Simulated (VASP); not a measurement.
Set up this calculation in VASP 6.6.1, as the native input.

```yaml
Task: relaxation of cell and atoms
Functional: PBE
Potentials_or_basis: VASP PAW PBE potentials, release 64 (Sr_sv, O)
Cutoff: 600 eV
k_mesh: 8 × 8 × 4
Occupations: gaussian, width 0.02 eV
Spin: no spin polarisation
Dipole_correction: no
Further_INCAR_settings: ALGO = Normal; EDIFF = 1e-06; IBRION = 2; EDIFFG = -0.01; NSW = 100; ISIF = 3
```

The structure of SrO lies in POSCAR:

```
SrO
1.0
    3.6494049085      0.0000000000      0.0000000000
    0.0000000000      3.6494049085      0.0000000000
    0.0000000000      0.0000000000      6.5718947212
Sr O
2 2
Direct
    0.5000000000      0.5000000000      0.2500000000
    0.5000000000      0.5000000000      0.7500000000
    0.0000000000      0.5000000000      0.0000000000
    0.5000000000      0.0000000000      0.5000000000
```

This cell differs from its parent crystal: atoms taken out.

One way to write it, as run:

INCAR

```
SYSTEM = SrO
ALGO = Normal
EDIFF = 1E-6
EDIFFG = -0.01
ENCUT = 600
GGA = PE
IBRION = 2
ISIF = 3
ISMEAR = 0
LASPH = .True.
LCHARG = .False.
LREAL = .False.
LWAVE = .False.
NELM = 80
NSW = 100
PREC = Accurate
SIGMA = 0.02
```

KPOINTS

```
k-points
0
Gamma
  8 8 4
  0 0 0
```

Potentials or basis: VASP PAW PBE potentials, release 64 (Sr_sv, O).

Command:

```sh
$ cat potpaw_PBE.64/Sr_sv/POTCAR potpaw_PBE.64/O/POTCAR > POTCAR
$ mpirun -np 1 vasp_std > vasp.out
```

Results of the run:

```json
{
 "Relaxed volume": "21.97 Å³/atom",
 "Relaxed cell": "a = 3.648 Å, b = 3.648 Å, c = 6.602 Å, α = 90.00°, β = 90.00°, γ = 90.00°",
 "Space group after relaxing (to 0.1 Å)": "P4_2/mmc (No. 131)",
 "Energy gained by relaxing": "0.2 meV/atom",
 "Ionic steps": "7",
 "Pressure after relaxing": "0.0 GPa",
 "Band gap on the k mesh": "1.97 eV"
}
```

Caveat: the cell differs from its parent crystal (atoms taken out).

Run time: 3.4 min on 1 thread of Intel(R) Xeon(R) 6975P-C (Granite Rapids) (shared host), peak memory 0.27 GiB.
